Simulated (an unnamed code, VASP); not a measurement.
**LiAsS3 in VASP and in the unnamed code**

Contents of POSCAR:

```
LiAsS3
1.0
    5.6013820000      3.5309730000      0.0000000000
    5.6013820000     -3.5309730000      0.0000000000
    3.8255550000      0.0000000000     -5.3490590000
Li As S
2 2 6
Direct
    0.2407000000      0.7593000000      0.0000000000
    0.7593000000      0.2407000000      0.0000000000
    0.1539000000      0.1539000000      0.4194000000
    0.8461000000      0.8461000000      0.5806000000
    0.7788000000      0.2212000000      0.5000000000
    0.2212000000      0.7788000000      0.5000000000
    0.1978000000      0.1978000000      0.6739000000
    0.8022000000      0.8022000000      0.3261000000
    0.3192000000      0.3192000000      0.0615000000
    0.6808000000      0.6808000000      0.9385000000
```

INCAR.step1

```
ALGO = Normal
EDIFF = 1E-4
ENCUT = 520
GGA = PE
ISMEAR = 0
LASPH = T
LCHARG = F
LREAL = F
LWAVE = T
NBANDS = 37
NELM = 60
PREC = Accurate
SIGMA = 0.0208
```

Contents of INCAR.step2:

```
ALGO = Normal
EDIFF = 1E-6
ENCUT = 520
ISIF = 2
ISMEAR = 0
ISTART = 1
LASPH = T
LCHARG = F
LMIXTAU = T
LREAL = F
LWAVE = F
METAGGA = R2SCAN
NBANDS = 37
NELM = 60
PREC = Accurate
SIGMA = 0.0208
```

The input KPOINTS:

```
k-points
0
Gamma
  5 5 5
```

Input for the unnamed code:

```yaml
crystal:
  lattice:
    - [5.601382, 3.530973, 0.0]
    - [5.601382, -3.530973, 0.0]
    - [3.825555, 0.0, -5.349059]
  atoms:
    - { symbol: Li, position: [0.2407, 0.7593, 0.0] }
    - { symbol: Li, position: [0.7593, 0.2407, 0.0] }
    - { symbol: As, position: [0.1539, 0.1539, 0.4194] }
    - { symbol: As, position: [0.8461, 0.8461, 0.5806] }
    - { symbol: S, position: [0.7788, 0.2212, 0.5] }
    - { symbol: S, position: [0.2212, 0.7788, 0.5] }
    - { symbol: S, position: [0.1978, 0.1978, 0.6739] }
    - { symbol: S, position: [0.8022, 0.8022, 0.3261] }
    - { symbol: S, position: [0.3192, 0.3192, 0.0615] }
    - { symbol: S, position: [0.6808, 0.6808, 0.9385] }
  symmetry: { tolerance: 0.0003 }
kpoints:
  mp_grid: { grid: [5, 5, 5], shift: [0, 0, 0] }
  band_path:
    path:
      - [0.0, 0.0, 0.0]
      - [0.40015599, -0.40015599, 0.0]
      - [-0.40015599, -0.59984401, 0.0]
      - [-0.5, -0.5, 0.0]
      - [0.0, 0.0, 0.0]
      - [-0.5, -0.5, -0.5]
      - [-0.25135587, -0.74864413, -0.5]
      - [0.25135587, -0.25135587, -0.5]
      - [0.0, 0.0, -0.5]
      - [0.0, 0.0, 0.0]
      - [0.0, -0.5, -0.5]
    npoints: 6
magnetization:
  spin_polarized: false
scf:
  occupations: { method: gaussian, width: 0.0208 }
  lower_state_search: "off"
  max_iter: 200
hamiltonian:
  pseudopotentials: { kind: paw }
  xc: r2scan
basis:
  ecutwfc: 500
  fft_grid_basis: typed
output:
  forces: true
  stress: true
  eigenvalues: true
  populations: true
  elf: true
  write_potential: true
  volumetric_format: npy
  dos:
    e_range: [-12, 8]
    de: 0.05
    projected: { site_lists: { As: [As], Li: [Li], S: [S] } }
checkpoint:
  read: saved_state
```

Alike in both runs: task single point; functional r2SCAN; k mesh 5 × 5 × 5; occupations gaussian, width 0.0208 eV; no spin polarisation.

|  | VASP | unnamed code |
| --- | --- | --- |
| version | VASP 6.6.1 | unnamed code |
| potentials or method | VASP PAW PBE potentials, release 64 (Li_sv, As, S) | PAW plane waves |
| plane-wave cutoff (eV) | 520 | 500 |
| valence electrons in the cell | 52 | 72 |

```tsv
	VASP	unnamed code	unnamed code less VASP
gap on the k mesh at the Fermi level (eV)	2.41	2.39	-0.024
rms of the force components (eV/Å)	1.412	1.404	-0.0076
```

VASP's potentials were made for PBE, not for r2SCAN. Atom by atom the forces differ by 0.014 eV/Å (rms over components). With one functional, cell and mesh, what is left measures potentials, basis and numerics. VASP's potentials hold 52 valence electrons a cell and the unnamed code's 72, so a difference there can come from the potentials and not from the codes.

Noted on VASP's run: the cutoff is under 1.25 times that of the potentials, so the pressure is a little rough.
